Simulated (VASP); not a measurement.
# GeHSe2 in VASP: further runs

Runs on GeHSe2. Level: PBE+D3(BJ). Tasks: single point.

Everything below comes from runs of VASP 6.6.1. Logs are shortened: lines on timing, memory, paths and dates and some standing lists are left out, and cuts for length are marked.

**1. The cell of the first run**

The cell holds a slab with vacuum, 4 atoms: a = 3.491 Å, b = 3.491 Å, c = 20.370 Å, α = 90.00°, β = 90.00°, γ = 120.00°.

**2. Single point, PBE+D3(BJ), collinear spin**

Contents of INCAR:

```
SYSTEM = GeHSe2
ALGO = Normal
DIPOL = 0.5 0.5 0.331
EDIFF = 1E-6
ENCUT = 410
GGA = PE
GGA_COMPAT = .False.
IDIPOL = 3
ISIF = 2
ISMEAR = 0
ISPIN = 2
IVDW = 12
LASPH = .True.
LCHARG = .True.
LDIPOL = .True.
LELF = .True.
LORBIT = 11
LREAL = .False.
LVACPOTAV = .True.
LVHAR = .True.
LWAVE = .False.
MAGMOM = 0 0 0 1
NBANDS = 26
NELM = 200
NELMDL = -8
PREC = Accurate
SIGMA = 0.1
```

Contents of KPOINTS:

```
k-points
0
Gamma
  9 9 1
  0 0 0
```

Contents of POSCAR:

```
GeHSe2
1.0
    3.4909736799      0.0000000000      0.0000000000
   -1.7454868399      3.0232718907      0.0000000000
    0.0000000000      0.0000000000     20.3695043831
Ge Se H
1 2 1
Direct
    0.0000000000      0.0000000000      0.2790815174
    0.3333333333      0.6666666667      0.3617910502
    0.3333333333      0.6666666667      0.1963719845
    0.8888888889      0.1111111111      0.4879600503
```

Potentials or basis: VASP PAW PBE potentials, release 64 (Ge_d, Se, H).

On the command line:

```sh
cat potpaw_PBE.64/Ge_d/POTCAR potpaw_PBE.64/Se/POTCAR potpaw_PBE.64/H/POTCAR > POTCAR
mpirun -np 1 vasp_std > vasp.out
```

OUTCAR:

```text
SYSTEM = GeHSe2
   EDIFF = 1E-6
   ENCUT = 410
   GGA = PE
   ISIF = 2
   ISMEAR = 0
   ISPIN = 2
   IVDW = 12
   LASPH = .True.
   LORBIT = 11
   LREAL = .False.
   NELM = 200
   NELMDL = -8
   PREC = Accurate
 IVDW          = 12

 ion  position               nearest neighbor table
   1  0.000  0.000  0.279-   2 2.63   2 2.63   2 2.63   3 2.63   3 2.63   3 2.63
   2  0.333  0.667  0.362-   1 2.63   1 2.63   1 2.63
   3  0.333  0.667  0.196-   1 2.63   1 2.63   1 2.63
   4  0.889  0.111  0.488-

  LATTYP: Found a hexagonal cell.
 ALAT       =     3.4909736799
 C/A-ratio  =     5.8349063187

  Lattice vectors:

 A1 = (   3.4909736799,   0.0000000000,   0.0000000000)
 A2 = (  -1.7454868399,   3.0232718907,   0.0000000000)
 A3 = (   0.0000000000,   0.0000000000,  20.3695043831)

Analysis of symmetry for initial positions (statically):
=====================================================================
 Subroutine PRICEL returns:
 Original cell was already a primitive cell.

 Routine SETGRP: Setting up the symmetry group for a
 hexagonal supercell.

 Subroutine GETGRP returns: Found  2 space group operations
 (whereof  2 operations were pure point group operations)
 out of a pool of 24 trial point group operations.

The static configuration has the point symmetry C_1h.

Analysis of symmetry for dynamics (positions and initial velocities):
=====================================================================
 Subroutine PRICEL returns:
 Original cell was already a primitive cell.

 Routine SETGRP: Setting up the symmetry group for a
 hexagonal supercell.

 Subroutine GETGRP returns: Found  2 space group operations
 (whereof  2 operations were pure point group operations)
 out of a pool of 24 trial point group operations.

The dynamic configuration has the point symmetry C_1h.

Analysis of structural, dynamic, and magnetic symmetry:
=====================================================================
 Subroutine PRICEL returns:
 Original cell was already a primitive cell.

 Routine SETGRP: Setting up the symmetry group for a
 hexagonal supercell.

 Subroutine GETGRP returns: Found  2 space group operations
 (whereof  2 operations were pure point group operations)
 out of a pool of 24 trial point group operations.

The overall configuration has the point symmetry C_1h.

 Subroutine INISYM returns: Found  2 space group operations
[... 130 lines left out ...]
   LRPA    =     F    only Hartree local field effects (RPA)
 spin polarized calculation
 Gauss-broadening in eV      SIGMA  =   0.10
  energy-cutoff  :      410.00
  volume of cell :      214.98
 maximum number of plane-waves:      4072
   NGX = 11   NGY = 11   NGZ = 67

 dipolmoment           0.000000      0.000000     -0.000975 electrons x Angstroem

 number of electron      26.9999966 magnetization       0.9421738

 dipolmoment           0.000000      0.000000      0.005633 electrons x Angstroem

 Free energy of the ion-electron system (eV)
  ---------------------------------------------------
  ext. energy  EPLUGINS =         0.00000000
  ---------------------------------------------------
  free energy    TOTEN  =       -12.13321607 eV

  energy without entropy =      -12.11776506  energy(sigma->0) =      -12.12549056

 E-fermi :  -2.3163     XC(G=0):  -3.9801

 val. band max:       -2.3183063666   @ k =  -0.1111   0.2222   0.0000
 cond. band min:      -2.2921140701   @ k =  -0.2222   0.2222   0.0000
 fundamental gap:      0.0261922966
 Fermi energy:        -2.3163440519

 spin component 1

 k-point     1 :       0.0000    0.0000    0.0000
  band No.  band energies     occupation
      1     -27.3012      1.00000
      2     -27.3011      1.00000
      3     -27.2558      1.00000
      4     -27.2558      1.00000
      5     -27.2502      1.00000
      6     -17.1206      1.00000
[... 661 lines left out ...]
     24       7.0586      0.00000
     25       7.5584      0.00000

 [... further k-points ...]

 spin component 2

 k-point     1 :       0.0000    0.0000    0.0000
  band No.  band energies     occupation
      1     -27.3026      1.00000
      2     -27.3026      1.00000
      3     -27.2568      1.00000
      4     -27.2566      1.00000
      5     -27.2513      1.00000
      6     -17.1169      1.00000
[... 661 lines left out ...]
     24       7.2875      0.00000
     25       7.9967      0.00000

 [... further k-points ...]

 [bands above 25 left out]

------------------------ aborting loop because EDIFF is reached ----------------------------------------

 Edisp (eV)   -0.83867

 E8    (eV) :    -0.3634

  FORCE on cell =-STRESS in cart. coord.  units (eV):
  Direction    XX          YY          ZZ          XY          YZ          ZX
  --------------------------------------------------------------------------------------
  -------------------------------------------------------------------------------------
  Total       0.09778     0.10322    -0.50470     0.00471     0.00726    -0.01258
  in kB       0.72872     0.76926    -3.76130     0.03511     0.05412    -0.09374
  external pressure =       -0.75 kB  Pullay stress =        0.00 kB

 VOLUME and BASIS-vectors are now :
 -----------------------------------------------------------------------------
  energy-cutoff  :      410.00
  volume of cell :      214.98
      direct lattice vectors                 reciprocal lattice vectors
     3.490973680  0.000000000  0.000000000     0.286453033  0.165383736  0.000000000
    -1.745486840  3.023271891  0.000000000     0.000000000  0.330767472  0.000000000
     0.000000000  0.000000000 20.369504383     0.000000000  0.000000000  0.049092996

 POSITION                                       TOTAL-FORCE (eV/Angst)
 -----------------------------------------------------------------------------------
      0.00000      0.00000      5.68475        -0.007608      0.004393      0.002242
     -0.00000      2.01551      7.36950        -0.012250      0.007073      0.022892
     -0.00000      2.01551      4.00000         0.012873     -0.007432      0.056014
      2.90914      0.33592      9.93950         0.006986     -0.004033     -0.081148
 -----------------------------------------------------------------------------------
    total drift:                                0.000023     -0.000014      0.001999

  FREE ENERGIE OF THE ION-ELECTRON SYSTEM (eV)
  ---------------------------------------------------
  free  energy   TOTEN  =       -12.9718825460 eV

  energy  without entropy=      -12.9564315346  energy(sigma->0) =      -12.96415704

 vacuum level on the upper side and lower side of the slab         3.211         3.116

 total charge

# of ion       s       p       d       tot
------------------------------------------
    1        1.143   0.946  10.084  12.173
    2        1.499   2.229   0.036   3.764
    3        1.497   2.236   0.035   3.767
    4        0.380   0.000   0.000   0.380
--------------------------------------------------
tot          4.519   5.411  10.155  20.084

 magnetization (x)

# of ion       s       p       d       tot
------------------------------------------
    1       -0.006   0.004   0.001  -0.001
    2        0.004   0.004   0.001   0.008
    3        0.000  -0.002  -0.000  -0.001
    4        0.370   0.000   0.000   0.370
--------------------------------------------------
tot          0.369   0.007   0.001   0.377
```

OSZICAR:

```text
N       E                     dE             d eps       ncg     rms          rms(c)
DAV:   1     0.186101343232E+03    0.18610E+03   -0.10340E+04  2998   0.963E+02
DAV:   2     0.173177575235E+02   -0.16878E+03   -0.16014E+03  3130   0.297E+02
DAV:   3    -0.111403134493E+02   -0.28458E+02   -0.28184E+02  3552   0.956E+01
[... 12 lines left out ...]
DAV:  56    -0.121332069125E+02   -0.18328E-05   -0.49172E-06  2482   0.705E-03    0.471E-03
DAV:  57    -0.121332081203E+02   -0.12078E-05   -0.33412E-07  2270   0.166E-03    0.508E-03
DAV:  58    -0.121332098735E+02   -0.17531E-05   -0.97419E-08  2286   0.115E-03    0.560E-03
DAV:  59    -0.121332136991E+02   -0.38257E-05   -0.14450E-06  2320   0.353E-03    0.567E-03
DAV:  60    -0.121332153920E+02   -0.16929E-05   -0.33448E-07  2260   0.217E-03    0.543E-03
DAV:  61    -0.121332160666E+02   -0.67457E-06   -0.31731E-06  2466   0.505E-03
   1 F= -.12971883E+02 E0= -.12964157E+02  d E =-.154510E-01  mag=     0.9422
```

Run time: 21 min. Hardware: 1 thread of Oxide Virtual Turin-like, shared host; peak memory 0.39 GiB.

What came out:

```yaml
Free_energy: -12.9719 eV
Largest_force: 0.082 eV/Å
Net_moment: 0.94 μB per cell
Site_moments: Ge -0.00; Se +0.01, -0.00; H +0.37 μB
Valence_electrons_inside_the_program's_atomic_spheres: Ge 12.17; Se 3.76, 3.77; H 0.38
Dispersion_energy_per_atom: -0.210 eV
```

Forces on the atoms (eV/Å):
```
Ge  -0.008  0.004  0.002
Se  -0.012  0.007  0.023
Se   0.013 -0.007  0.056
H    0.007 -0.004 -0.081
```

Caveat: a moment this small can come from the mesh or the smearing.

**3. Single point, PBE+D3(BJ), collinear spin**

Contents of INCAR:

```
SYSTEM = GeHSe2
PREC = Accurate
ENCUT = 410
EDIFF = 1E-6
ISMEAR = 0
SIGMA = 0.1
LREAL = .FALSE.
LASPH = .TRUE.
NELM = 200
ALGO = Normal
ISIF = 2
LWAVE = .FALSE.
LCHARG = .TRUE.
ISPIN = 2
MAGMOM = 0 0 0 1
LORBIT = 11
LDIPOL = .TRUE.
IDIPOL = 3
DIPOL = 0.5 0.5 0.308
GGA = PE
IVDW = 12
LELF = .TRUE.
LVHAR = .TRUE.
LVACPOTAV = .TRUE.
NBANDS = 26
GGA_COMPAT = .FALSE.
NELMDL = -8
```

Contents of KPOINTS:

```
Automatic mesh
0
G
  9 9 1
  0 0 0
```

Edit POSCAR of step 2 so:

```diff
@@ -11,2 +11,2 @@
     0.3333333333      0.6666666667      0.1963719845
-    0.8888888889      0.1111111111      0.4879600503
+    1.1111111111     -0.1111111111      0.3956652175
```

Potentials or basis: VASP PAW PBE potentials, release 64 (Ge_d, Se, H).

On the command line:

```sh
cat potpaw_PBE.64/Ge_d/POTCAR potpaw_PBE.64/Se/POTCAR potpaw_PBE.64/H/POTCAR > POTCAR
mpirun -np 1 vasp_std > vasp.out
```

Run time: 10 min. Hardware: 1 thread of Oxide Virtual Turin-like, shared host; peak memory 0.38 GiB.

Results (log left out):

- Free energy: -14.7768 eV
- Largest force: 2.501 eV/Å
- Net moment: 0.00 μB per cell
- Valence electrons inside the program's atomic spheres: Ge 12.23; Se 3.91, 3.76; H 0.54
- Dispersion energy per atom: -0.215 eV

Forces on the atoms (eV/Å):
```
Ge   0.042 -0.024 -2.500
Se   0.050 -0.029  1.863
Se   0.065 -0.038  0.027
H   -0.157  0.091  0.611
```

Levels at points of the mesh, in eV from the Fermi level:
Spin up:
```tsv
k point	band 10	band 11	band 12	band 13	band 14	band 15	band 16	band 17	band 18	band 19
(0.00, 0.00, 0.00)	-1.94	-0.71	0.04	0.41	0.50	3.17	3.84	3.92	4.05	5.13
```
Spin down:
| k point | band 12 | band 13 | band 14 | band 15 | band 16 | band 17 |
| --- | --- | --- | --- | --- | --- | --- |
| (0.00, 0.00, 0.00) | 0.04 | 0.41 | 0.50 | 3.17 | 3.84 | 3.92 |
